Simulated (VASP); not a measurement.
# Mg24AsF47 (a cell with a defect) in VASP: single point with PBEsol

Aim: the single point of Mg24AsF47 (a cell with a defect) with PBEsol.

All numbers are computed with VASP 6.6.1; they aren't measurements. Logs are shortened: lines on timing, memory, paths and dates and some standing lists are left out, and cuts for length are marked.

**1. The cell of the first run**

The cell holds a defect, 72 atoms: a = 9.277 Å, b = 9.277 Å, c = 9.187 Å, α = 90.00°, β = 90.00°, γ = 90.00°.

**2. Single point, PBEsol**

INCAR reads:

```
PREC = Accurate ; ENCUT = 520
EDIFF = 1E-6 ; ISMEAR = -1
SIGMA = 0.05 ; LREAL = Auto
LASPH = T ; NELM = 120
ALGO = Normal ; ISIF = 2
LWAVE = F ; LCHARG = F
GGA = PS ; ISYM = 0
NBANDS = 233 ; GGA_COMPAT = F
```

KPOINTS reads:

```
Automatic mesh
0
Gamma
  1 1 1
  0.25 0.25 0.25
```

POSCAR reads:

```
Mg24AsF47
1.0
    9.2770310000      0.0000000000      0.0000000000
    0.0000000000      9.2770310000      0.0000000000
    0.0000000000      0.0000000000      9.1870520000
Mg F As
24 47 1
Direct
    0.9982550000      0.0026960000      0.0003010000
    0.0088030000      0.9926180000      0.3285500000
    0.0087530000      0.9927610000      0.6720630000
    0.9953570000      0.5001340000      0.0002730000
    0.9991300000      0.4914500000      0.3282340000
    0.9991340000      0.4913830000      0.6723210000
    0.4982650000      0.0045280000      0.0003120000
    0.4974260000      0.9995390000      0.3314730000
    0.4974770000      0.9994830000      0.6691240000
    0.5002670000      0.4999420000      0.0004270000
    0.4865410000      0.5211180000      0.3206690000
    0.4863770000      0.5215900000      0.6801920000
    0.2505220000      0.2523460000      0.1663670000
    0.2507570000      0.2538920000      0.5002980000
    0.2506390000      0.2524200000      0.8342130000
    0.2442200000      0.7519560000      0.1643370000
    0.2449210000      0.7499810000      0.5003150000
    0.2441120000      0.7519970000      0.8363370000
    0.7483300000      0.2505100000      0.1692080000
    0.7798070000      0.2079690000      0.5001110000
    0.7483040000      0.2506020000      0.8311680000
    0.7498650000      0.7547170000      0.1649240000
    0.7390840000      0.7581110000      0.5003220000
    0.7499240000      0.7547940000      0.8357300000
    0.1480740000      0.1561360000      0.0002550000
    0.1521110000      0.1543990000      0.3336840000
    0.1521940000      0.1544510000      0.6669380000
    0.1377960000      0.6600970000      0.0003530000
    0.1372060000      0.6571270000      0.3332870000
    0.1372360000      0.6570830000      0.6673350000
    0.6481820000      0.1571280000      0.0002440000
    0.6583390000      0.1397820000      0.3321870000
    0.6583050000      0.1398430000      0.6681740000
    0.6469330000      0.6581550000      0.0003010000
    0.6307130000      0.6841950000      0.3250960000
    0.6305120000      0.6845970000      0.6756220000
    0.3515780000      0.3450650000      0.0003600000
    0.3494750000      0.3520070000      0.3337740000
    0.3496590000      0.3520890000      0.6667440000
    0.3468200000      0.8505600000      0.0003220000
    0.3479480000      0.8440650000      0.3315220000
    0.3479740000      0.8440040000      0.6691540000
    0.8532450000      0.3414900000      0.0002260000
    0.8865370000      0.3137440000      0.3226630000
    0.8869030000      0.3134860000      0.6779340000
    0.8565150000      0.8407360000      0.0003530000
    0.8586590000      0.8353530000      0.3364100000
    0.8586860000      0.8353670000      0.6641760000
    0.1073190000      0.4105180000      0.1619540000
    0.1005110000      0.4124930000      0.5002600000
    0.1074420000      0.4106000000      0.8386340000
    0.1033590000      0.9060020000      0.1625840000
    0.1102350000      0.9041420000      0.5003460000
    0.1033020000      0.9060230000      0.8379950000
    0.5982090000      0.4073410000      0.1608910000
    0.5980370000      0.4073620000      0.8398970000
    0.6010250000      0.9096510000      0.1622980000
    0.5978130000      0.9115180000      0.5002460000
    0.6011220000      0.9097770000      0.8383600000
    0.3984940000      0.0988700000      0.1682580000
    0.4008950000      0.1005940000      0.5003130000
    0.3985290000      0.0988810000      0.8323220000
    0.3883410000      0.5996650000      0.1556540000
    0.3816020000      0.5975520000      0.5003310000
    0.3882090000      0.5997110000      0.8452870000
    0.8958670000      0.0849860000      0.1667130000
    0.9134470000      0.0654660000      0.5002600000
    0.8957420000      0.0849040000      0.8339260000
    0.8902880000      0.5886900000      0.1701770000
    0.8512870000      0.5646880000      0.5001860000
    0.8902840000      0.5886930000      0.8303530000
    0.6570200000      0.4276530000      0.5007200000
```

Potentials or basis: VASP PAW PBE potentials, release 64 (Mg, F, As).

Started as:

```console
cat potpaw_PBE.64/Mg/POTCAR potpaw_PBE.64/F/POTCAR potpaw_PBE.64/As/POTCAR > POTCAR
mpirun -np 1 vasp_std > vasp.out
```

OUTCAR:

```text
PREC = Accurate
   ENCUT = 520
   EDIFF = 1E-6
   ISMEAR = -1
   LREAL = Auto
   LASPH = T
   NELM = 120
   ISIF = 2
   GGA = PS
   ISYM = 0

 ion  position               nearest neighbor table
   1  0.998  0.003  0.000-  66 1.96  68 1.96  25 1.99  54 1.99  52 1.99  46 2.00   3 3.02   2 3.02
                            18 3.59  24 3.59  16 3.59  22 3.59  19 3.62  21 3.62  13 3.63  15 3.63
   2  0.009  0.993  0.329-  67 1.93  52 1.93  26 2.01  66 2.01  53 2.01  47 2.02   1 3.02   3 3.16
                            20 3.31  16 3.47  17 3.51  22 3.59  13 3.61
   3  0.009  0.993  0.672-  67 1.93  54 1.93  27 2.01  68 2.01  53 2.01  48 2.02   1 3.02   2 3.16
                            20 3.32  18 3.47  17 3.52  24 3.59  15 3.61
   4  0.995  0.500  0.000-  43 1.98  28 1.99  51 1.99  49 1.99  69 2.02  71 2.02   6 3.01   5 3.01
                            19 3.61  21 3.61  24 3.61  22 3.61  18 3.61  16 3.61  13 3.64  15 3.64
   5  0.999  0.491  0.328-  44 1.95  49 1.98  50 1.98  69 1.99  29 2.00  70 2.20   4 3.01   6 3.16
                            19 3.54  13 3.55  14 3.58  16 3.64
   6  0.999  0.491  0.672-  45 1.95  51 1.98  50 1.98  71 1.99  30 2.00  70 2.20   4 3.01   5 3.16
                            21 3.54  15 3.55  14 3.58  18 3.64
   7  0.498  0.005  0.000-  59 1.97  57 1.97  31 1.98  60 2.00  62 2.00  40 2.00   8 3.04   9 3.04
                            15 3.59  13 3.59  19 3.61  21 3.61  24 3.62  22 3.62  16 3.65  18 3.65
   8  0.497  1.000  0.331-  32 1.98  58 1.98  60 1.98  41 2.00  57 2.01  61 2.02   7 3.04   9 3.10
                            23 3.53  22 3.60  20 3.61  13 3.61  19 3.61  16 3.63  14 3.63  17 3.64
   9  0.497  0.999  0.669-  33 1.98  58 1.98  62 1.99  42 2.00  59 2.01  61 2.02   7 3.04   8 3.10
                            23 3.53  24 3.60  20 3.61  15 3.61  21 3.61  18 3.63  14 3.64  17 3.64
  10  0.500  0.500  0.000-  56 1.93  55 1.93  37 1.99  63 1.99  65 1.99  34 2.00  11 2.95  12 2.95
                            15 3.60  13 3.60  19 3.61  21 3.61  22 3.64  24 3.64  16 3.66
  11  0.487  0.521  0.321-  63 1.91  35 2.02  38 2.02  64 2.04  55 2.08  72 2.45  10 2.95  12 3.30
                            16 3.42  17 3.50  22 3.57  13 3.61  23 3.61
[... 69 lines left out ...]
  68  0.896  0.085  0.834-   1 1.96   3 2.01  21 2.06
  69  0.890  0.589  0.170-   5 1.99   4 2.02  22 2.02
  70  0.851  0.565  0.500-  23 2.07   5 2.20   6 2.20  72 2.21
  71  0.890  0.589  0.830-   6 1.99   4 2.02  24 2.02
  72  0.657  0.428  0.501-  70 2.21  20 2.33  12 2.45  11 2.45  23 3.16

IMPORTANT INFORMATION: All symmetrisations will be switched off!
NOSYMM: (Re-)initialisation of all symmetry stuff for point group C_1.

----------------------------------------------------------------------------------------

                                     Primitive cell

  volume of cell :     790.6681

  direct lattice vectors                    reciprocal lattice vectors
     9.277031000  0.000000000  0.000000000     0.107793108  0.000000000  0.000000000
     0.000000000  9.277031000  0.000000000     0.000000000  0.107793108  0.000000000
     0.000000000  0.000000000  9.187052000     0.000000000  0.000000000  0.108848845

  length of vectors
     9.277031000  9.277031000  9.187052000     0.107793108  0.107793108  0.108848845

  position of ions in fractional coordinates (direct lattice)
     0.998255000  0.002696000  0.000301000
     0.008803000  0.992618000  0.328550000
     0.008753000  0.992761000  0.672063000
     0.995357000  0.500134000  0.000273000
     0.999130000  0.491450000  0.328234000
     0.999134000  0.491383000  0.672321000
[... 64 lines left out ...]
     0.890284000  0.588693000  0.830353000
     0.657020000  0.427653000  0.500720000

  ion indices of the primitive-cell ions
   primitive index   ion index
                 1           1
                 2           2
                 3           3
                 4           4
                 5           5
                 6           6
[... 64 lines left out ...]
                71          71
                72          72

----------------------------------------------------------------------------------------

 KPOINTS: Automatic mesh

Automatic generation of k-mesh.
 Grid dimensions read from file:
 generate k-points for:    1    1    1

 Generating k-lattice:

  Cartesian coordinates                     Fractional coordinates (reciprocal lattice)
     0.107793108  0.000000000  0.000000000     1.000000000  0.000000000  0.000000000
     0.000000000  0.107793108  0.000000000     0.000000000  1.000000000  0.000000000
     0.000000000  0.000000000  0.108848845     0.000000000  0.000000000  1.000000000

  Length of vectors
     0.107793108  0.107793108  0.108848845

  Shift w.r.t. Gamma in fractional coordinates (k-lattice)
     0.250000000  0.250000000  0.250000000

 Subroutine IBZKPT returns following result:
 ===========================================

 Found      4 irreducible k-points:

 Following reciprocal coordinates:
            Coordinates               Weight
  0.250000  0.250000  0.250000      2.000000
 -0.250000  0.250000  0.250000      2.000000
 -0.250000 -0.250000  0.250000      2.000000
  0.250000 -0.250000  0.250000      2.000000
   k-points           NKPTS =      4   k-points in BZ     NKDIM =      4   number of bands    NBANDS=    233
   number of dos      NEDOS =    301   number of ions     NIONS =     72
   total plane-waves  NPLWV = 343000
   dimension x,y,z NGX =    70 NGY =   70 NGZ =   70
   dimension x,y,z NGXF=   140 NGYF=  140 NGZF=  140
   ions per type =              24  47   1
   NGX,Y,Z   is equivalent  to a cutoff of  12.54, 12.54, 12.67 a.u.
   NGXF,Y,Z  is equivalent  to a cutoff of  25.09, 25.09, 25.33 a.u.
 SYSTEM =  unknown system
   PREC   = accura    normal or accurate (medium, high low for compatibility)
   ISTART =      0    job   : 0-new  1-cont  2-samecut
   ICHARG =      2    charge: 1-file 2-atom 10-const
   ISPIN  =      1    spin polarized calculation?
   LNONCOLLINEAR =      F non collinear calculations
   LSORBIT =      F    spin-orbit coupling
   LASPH  =      T    aspherical Exc in radial PAW
   ENCUT  =  520.0 eV  38.22 Ry    6.18 a.u.  17.25 17.25 17.08*2*pi/ulx,y,z
   NELM   =    120;   NELMIN=  2; NELMDL= -5     # of ELM steps
   EDIFF  = 0.1E-05   stopping-criterion for ELM
   LREAL  =      T    real-space projection
   EDIFFG = 0.1E-04   stopping-criterion for IOM
   NSW    =      0    number of steps for IOM
   IBRION =     -1    ionic relax: 0-MD 1-quasi-New 2-CG
   NFREE  =      0    steps in history (QN), initial steepest desc. (CG)
   ISIF   =      2    stress and relaxation
   ISYM   =      0    0-nonsym 1-usesym 2-fastsym
   POTIM  = 0.5000    time-step for ionic-motion
   TEBEG  =    0.0;   TEEND  =   0.0 temperature during run
   PSTRESS=    0.0 pullay stress
   NELECT =     382.0000    total number of electrons
   NUPDOWN=      -1.0000    fix difference up-down
   EMIN   =  10.00;   EMAX   =-10.00  energy-range for DOS
   EFERMI =   0.00;   METHOD = LEGACY
   ISMEAR =    -1;   SIGMA  =   0.05  broadening in eV -4-tet -1-fermi 0-gaus
   EFERMI_NEDOS =   21; number of points for ismear=-14 and -15
   IALGO  =     38    algorithm
   IMIX   =      4    mixing-type and parameters
     AMIX     =   0.40;   BMIX     =  1.00
     AMIX_MAG =   1.60;   BMIX_MAG =  1.00
  volume/ion in A,a.u.               =      10.98        74.11
  Fermi-wavevector in a.u.,A,eV,Ry     =   1.284590  2.427523 22.451948  1.650172
  Thomas-Fermi vector in A             =   2.416775
   LORBIT       =      0    0 simple, 1 ext, 2 COOP (PROOUT), +10 PAW based schemes
   GGA     = PS    functional components
   LHFCALC =     F    Hartree Fock is set to
   AEXX    =    0.0000 exact exchange contribution
   IVDW    =     0    specifies the selected vdW correction
   LEPSILON=     F    determine dielectric tensor
   LRPA    =     F    only Hartree local field effects (RPA)
 non-spin polarized calculation
  energy-cutoff  :      520.00
  volume of cell :      790.67
 maximum number of plane-waves:     21286
 NGX is ok and might be reduce to    70
   NGX = 35   NGY = 35   NGZ = 35

 number of electron     381.9999926 magnetization

 Free energy of the ion-electron system (eV)
  ---------------------------------------------------
  ext. energy  EPLUGINS =         0.00000000
  ---------------------------------------------------
  free energy    TOTEN  =      -383.67087045 eV

  energy without entropy =     -383.67016371  energy(sigma->0) =     -383.67051708

 E-fermi :   3.4007     XC(G=0): -10.0302

 val. band max:        3.0096474778   @ k =  -0.2500   0.2500   0.2500
 cond. band min:       3.7886048534   @ k =  -0.2500  -0.2500   0.2500
 fundamental gap:      0.7789573756
 Fermi energy:         3.4006505890

 k-point     1 :       0.2500    0.2500    0.2500
  band No.  band energies     occupation
      1     -22.2132      2.00000
      2     -22.0938      2.00000
      3     -21.7982      2.00000
      4     -21.6483      2.00000
      5     -21.6385      2.00000
      6     -21.5749      2.00000
[... 813 lines left out ...]
    202       9.3973      0.00000
    203       9.5718      0.00000
 [bands above 203 left out]

------------------------ aborting loop because EDIFF is reached ----------------------------------------

  FORCE on cell =-STRESS in cart. coord.  units (eV):
  Direction    XX          YY          ZZ          XY          YZ          ZX
  --------------------------------------------------------------------------------------
  -------------------------------------------------------------------------------------
  Total        5.1820513     12.7124592     10.1297787    -11.7160758      0.0302982     -0.0159313
  in kB       10.5006964     25.7600062     20.5265684    -23.7409758      0.0613950     -0.0322825
  external PRESSURE =      18.9290903 kB  Pullay stress =       0.0000000 kB

 VOLUME and BASIS-vectors are now :
 -----------------------------------------------------------------------------
  energy-cutoff  :      520.00
  volume of cell :      790.67
      direct lattice vectors                 reciprocal lattice vectors
     9.277031000  0.000000000  0.000000000     0.107793108  0.000000000  0.000000000
     0.000000000  9.277031000  0.000000000     0.000000000  0.107793108  0.000000000
     0.000000000  0.000000000  9.187052000     0.000000000  0.000000000  0.108848845

 POSITION                                       TOTAL-FORCE (eV/Angst)
 -----------------------------------------------------------------------------------
      9.26084      0.02501      0.00277         0.001828     -0.004621      0.000271
      0.08167      9.20855      3.01841        -0.001450      0.006015      0.009073
      0.08120      9.20987      6.17428        -0.001610      0.005727     -0.008751
      9.23396      4.63976      0.00251         0.010668     -0.005733      0.001062
      9.26896      4.55920      3.01550         0.006695     -0.009160     -0.008769
      9.26900      4.55858      6.17665         0.008493     -0.008935      0.009168
[... 64 lines left out ...]
      8.25919      5.46132      7.62850        -0.000794      0.007071      0.001286
      6.09519      3.96735      4.60014        -0.026465      0.001753     -0.005837
 -----------------------------------------------------------------------------------
    total drift:                                0.010342     -0.012649     -0.005822

  FREE ENERGIE OF THE ION-ELECTRON SYSTEM (eV)
  ---------------------------------------------------
  free  energy   TOTEN  =      -383.6708704473 eV

  energy  without entropy=     -383.6701637131  energy(sigma->0) =     -383.67051708
```

Run time: 46 min. Hardware: 1 thread of AMD EPYC 7R13, shared host; peak memory 0.98 GiB.

Results:

```
Free energy            : -383.6709 eV
Pressure               : 1.9 GPa
Largest force          : 0.040 eV/Å
Band gap on the k mesh : 0.78 eV
```

Forces in eV/Å, atoms in the order of the input:
```
Mg   0.002 -0.005  0.000
Mg  -0.001  0.006  0.009
Mg  -0.002  0.006 -0.009
Mg   0.011 -0.006  0.001
Mg   0.007 -0.009 -0.009
Mg   0.008 -0.009  0.009
Mg   0.003 -0.002 -0.001
Mg   0.006  0.002  0.001
Mg   0.007  0.003 -0.001
Mg  -0.009  0.003  0.000
Mg  -0.011 -0.002 -0.008
Mg  -0.009 -0.007  0.005
Mg  -0.003  0.003 -0.002
Mg  -0.006 -0.001  0.001
Mg  -0.002  0.004  0.003
Mg  -0.003  0.002 -0.005
Mg  -0.004  0.005  0.001
Mg  -0.003  0.003  0.006
Mg   0.005 -0.009 -0.008
Mg   0.009 -0.030  0.000
Mg   0.003 -0.011  0.009
Mg  -0.002 -0.001 -0.002
Mg  -0.007  0.005 -0.002
Mg  -0.003 -0.001  0.002
F    0.003  0.001  0.001
F    0.008 -0.001  0.000
F    0.007 -0.002  0.001
F    0.005 -0.003  0.000
F    0.004 -0.003 -0.001
F    0.000 -0.003 -0.002
F    0.004  0.002 -0.001
F   -0.003  0.004 -0.005
F   -0.002  0.003  0.007
F    0.004  0.001  0.001
F    0.009 -0.007  0.001
F    0.011 -0.008 -0.003
F   -0.001  0.003  0.000
F   -0.005  0.003  0.005
F   -0.006  0.003 -0.001
F   -0.001  0.001 -0.001
F   -0.004  0.007  0.000
F   -0.004  0.004 -0.001
F   -0.008  0.001  0.001
F   -0.011  0.012  0.000
F   -0.012  0.012  0.000
F   -0.003  0.006  0.000
F   -0.004  0.002  0.001
F   -0.002  0.002  0.001
F    0.000 -0.002 -0.001
F   -0.006  0.009  0.000
F   -0.002  0.000 -0.001
F   -0.001 -0.006  0.000
F    0.001 -0.006  0.002
F   -0.002 -0.006 -0.001
F    0.000  0.002 -0.003
F    0.004  0.001  0.003
F   -0.003  0.002 -0.001
F   -0.006  0.002  0.002
F   -0.002  0.002  0.002
F   -0.005 -0.001  0.002
F   -0.009 -0.006 -0.004
F   -0.003 -0.001 -0.004
F    0.000  0.002  0.000
F    0.003  0.001  0.000
F   -0.001  0.003  0.000
F    0.004  0.000  0.001
F    0.031 -0.025  0.001
F    0.005  0.001  0.001
F   -0.001  0.005  0.000
F    0.033  0.023  0.004
F   -0.001  0.007  0.001
As  -0.026  0.002 -0.006
```

Caveat: the PAW data sets were made with another functional, which shifts forces and pressure a little.
